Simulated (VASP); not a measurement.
Input of a VASP 6.6.1 run:

POSCAR

```
Sr
1.0
    0.0000000000      3.0522571623      3.0522571623
    3.0522571623      0.0000000000      3.0522571623
    3.0522571623      3.0522571623      0.0000000000
Sr
1
Direct
    0.0000000000      0.0000000000      0.0000000000
```

INCAR.step1

```
PREC     = Accurate       # precision mode
ENCUT    = 520            # plane-wave cutoff, eV
ISMEAR   = -1             # smearing method
SIGMA    = 0.1            # smearing width, eV
LREAL    = F              # projectors in reciprocal space
LASPH    = T              # aspherical terms in the spheres
NELM     = 100            # most SCF steps
NBANDS   = 11             # bands
GGA      = PE             # functional
ALGO     = Normal         # electronic algorithm
EDIFF    = 1E-4           # SCF threshold, eV
LWAVE    = T              # write WAVECAR
LCHARG   = F              # write CHGCAR
```

INCAR.step2

```
PREC     = Accurate       # precision mode
ENCUT    = 520            # plane-wave cutoff, eV
EDIFF    = 1E-6           # SCF threshold, eV
ISMEAR   = -1             # smearing method
SIGMA    = 0.1            # smearing width, eV
LREAL    = F              # projectors in reciprocal space
LASPH    = T              # aspherical terms in the spheres
NELM     = 100            # most SCF steps
ALGO     = Normal         # electronic algorithm
ISIF     = 2              # what is computed and relaxed
LWAVE    = F              # write WAVECAR
LCHARG   = F              # write CHGCAR
METAGGA  = R2SCAN         # meta-GGA
LMIXTAU  = T            
NBANDS   = 11             # bands
ISTART   = 1
```

KPOINTS

```
regular mesh
0
Gamma
  6 6 6
```

Potentials or basis: VASP PAW PBE potentials, release 64 (Sr_sv).

Launch:

```console
$ cat potpaw_PBE.64/Sr_sv/POTCAR > POTCAR
$ cp INCAR.step1 INCAR
$ mpirun -np 1 vasp_std > vasp.out
$ cp INCAR.step2 INCAR
$ mpirun -np 1 vasp_std > vasp.out
```

Q: What does it give for the band gap on the k mesh?

A: Zero (bands 5 and 6 overlap by 0.07 eV).

Q: Estimate the pressure.

A: 0.0 GPa.

Caveat: the PAW data sets were made with another functional, which shifts forces and pressure a little.

Time and hardware: the r2SCAN single point behind this took 23 s on one MPI rank of AMD EPYC 9R45 (Zen 5). The host was shared with other jobs.
